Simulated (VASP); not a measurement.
Write the native input for VASP 6.6.1 that does the following.

- Task: single point
- Functional: LDA
- Potentials or basis: VASP PAW LDA potentials, release 64 (Mg, Se)
- Cutoff: 600 eV
- k mesh: 6 × 6 × 6
- Occupations: gaussian, width 0.02 eV
- Spin: no spin polarisation
- Dipole correction: no
- Further INCAR settings: ALGO = Normal; EDIFF = 1e-06; NBANDS = 11

The structure of MgSe lies in POSCAR:

```
MgSe
1.0
    0.0139315018      2.9511943558      2.9137984244
    2.9511943558      0.0139315018      2.9137984244
    2.9651258576      2.9651258576      0.0000000000
Mg Se
1 1
Direct
    0.0009784777      0.0009784777     -0.0009784777
    0.2490215223      0.2490215223      0.2509784777
```

This cell differs from its parent crystal: strained cell.

One way to write it, as run:

INCAR

```
SYSTEM = MgSe
PREC = Accurate
ENCUT = 600
EDIFF = 1E-6
ISMEAR = 0
SIGMA = 0.02
LREAL = .FALSE.
LASPH = .TRUE.
NELM = 120
ALGO = Normal
ISIF = 2
LWAVE = .FALSE.
LCHARG = .FALSE.
NBANDS = 11
GGA_COMPAT = .FALSE.
```

KPOINTS

```
regular mesh
0
G
  6 6 6
  0 0 0
```

Potentials or basis: VASP PAW LDA potentials, release 64 (Mg, Se).

Run with:

```bash
$ cat potpaw_LDA.64/Mg/POTCAR potpaw_LDA.64/Se/POTCAR > POTCAR
$ mpirun -np 1 vasp_std > vasp.out
```

Results of the run:

* Pressure: -0.3 GPa
* Band gap on the k mesh: 2.53 eV

Caveat: the cell differs from its parent crystal (strained cell).

Run time: 23 s on 1 thread of Intel(R) Xeon(R) Platinum 8375C CPU @ 2.90GHz (Ice Lake), with other jobs on the host, peak memory 0.19 GiB.
